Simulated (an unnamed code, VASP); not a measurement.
## KF: VASP beside the unnamed code

The input INCAR:

```
  ALGO = Normal
  EDIFF = 1E-7
  ENCUT = 520
  GGA = PE
  ISIF = 2
  ISMEAR = -1
  LASPH = True
  LCHARG = False
  LREAL = False
  LWAVE = False
  NBANDS = 24
  NELM = 100
  PREC = Accurate
  SIGMA = 0.02
```

KPOINTS

```
k-points
0
Gamma
  6 6 6
```

Contents of POSCAR:

```
KF
1.0
    4.3504521506      0.0000000000      0.0000000000
   -2.1752260753      3.7676020804      0.0000000000
    0.0000000000      0.0000000000      5.3325079667
K F
2 2
Direct
    0.3333333333      0.6666666667     -0.0625000000
    0.6666666667      0.3333333333      0.4375000000
    0.3333333333      0.6666666667      0.4375000000
    0.6666666667      0.3333333333      0.9375000000
```

Input for the unnamed code:

```yaml
crystal:
  lattice:
    - [4.3504521506, 0.0, 0.0]
    - [-2.1752260753, 3.7676020804, 0.0]
    - [0.0, 0.0, 5.3325079667]
  atoms:
    - { symbol: K, position: [0.3333333333, 0.6666666667, -0.0625] }
    - { symbol: K, position: [0.6666666667, 0.3333333333, 0.4375] }
    - { symbol: F, position: [0.3333333333, 0.6666666667, 0.4375] }
    - { symbol: F, position: [0.6666666667, 0.3333333333, 0.9375] }
kpoints:
  mp_grid: { grid: [6, 6, 6] }
  band_path:
    path:
      - [0.0, 0.0, 0.0]
      - [0.5, 0.0, 0.0]
      - [0.3333333333, 0.3333333333, 0.0]
      - [0.0, 0.0, 0.5]
      - [0.5, 0.0, 0.5]
      - [0.3333333333, 0.3333333333, 0.5]
    npoints: 1
hamiltonian:
  xc: pbe
scf:
  occupations: { method: fermi_dirac, width: 0.02 }
  n_extra_bands: 5
output:
  forces: true
  stress: true
  eigenvalues: true
```

Change from the starting cell: epitaxial_xy strain -3.0%.

Alike in both runs: task single point; functional PBE; k mesh 6 × 6 × 6; occupations fermi-dirac, width 0.02 eV; no spin polarisation.

|  | VASP | unnamed code |
| --- | --- | --- |
| version | VASP 6.6.1 | unnamed code |
| potentials or method | VASP PAW PBE potentials, release 64 (K_sv, F) | plane waves, PAW |
| plane-wave cutoff (eV) | 520 | 420 |
| valence electrons in the cell | 32 | 32 |

The unnamed code gave:

- gap on the k mesh at the Fermi level (eV): 5.59
- pressure (GPa): 2.8
- traceless stress, the component that is largest in VASP (GPa): -1.18

Problem. What did VASP give for the same quantities?

Solution. gap on the k mesh at the Fermi level (eV): 5.57; pressure (GPa): 2.9; traceless stress, the component that is largest in VASP (GPa): -1.22.

Time and hardware:

|  | VASP | unnamed code |
| --- | --- | --- |
| wall time | not given | 1.2 s |
| run on | 1 core | 4 threads |
| processor | Intel Xeon Platinum 8488C (Sapphire Rapids) | Arm Neoverse V1 |
| launch command | `mpirun -np 1 vasp_std > vasp.out` | `dft run input.yaml --threads 4 --pin off --max-ram 4608MiB --backend cpu --events-out ev --progress --plain --runs-dir out` |

Each run was timed once on a host shared with other jobs, which can slow it. A run may also have computed things that aren't shown. The unnamed code was a development build.
